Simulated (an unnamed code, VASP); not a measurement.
# MoS2 in VASP and in the unnamed code

```
S Mo
1.0
     3.14066    0.00000    0.00000
    -1.57033    2.71989    0.00000
     0.00000    0.00000   30.04000
S Mo
2 1
Cartesian
  1.5703 0.9066 7.0016
  1.5703 0.9066 10.1184
  0.0000 1.8133 8.5600
```

Alike in both runs: functional PBEsol; k mesh 12 × 12 × 1; occupations gaussian, width 0.03 eV; no spin polarisation.

The unnamed code relaxed the structure, and its values are those at the end. VASP's run is a single point on that final structure, the one shown.

|  | VASP | unnamed code |
| --- | --- | --- |
| version | VASP 6.6.1 | unnamed code |
| potentials or method | VASP PAW PBE potentials, release 64 (S, Mo_sv) | scalar-relativistic, plane waves, PAW |
| plane-wave cutoff (eV) | 400 | 420 |
| valence electrons in the cell | 26 | 26 |

```tsv
	VASP	unnamed code	unnamed code less VASP
gap on the k mesh at the Fermi level (eV)	1.81	1.81	-0.005
least direct gap on the mesh (eV)	1.81	1.81	-0.005
```

VASP's potentials were made for PBE, not for PBEsol, and the unnamed code warns of the same on its side. The unnamed code's warnings: slab cell height set, structure snapped to symmetry.

How long it took:

- unnamed code: 23 s of wall time on 2 threads of an Intel Xeon Platinum 8488C (Sapphire Rapids), started by `dft run input.yaml --threads 2 --pin off --max-ram 5120MiB --backend cpu --events-out ev --progress --plain --runs-dir out`.

Each run was timed once on a host shared with other jobs, which can slow it. The unnamed code's time covers its whole relaxation, of 5 steps. The unnamed code was a development build.
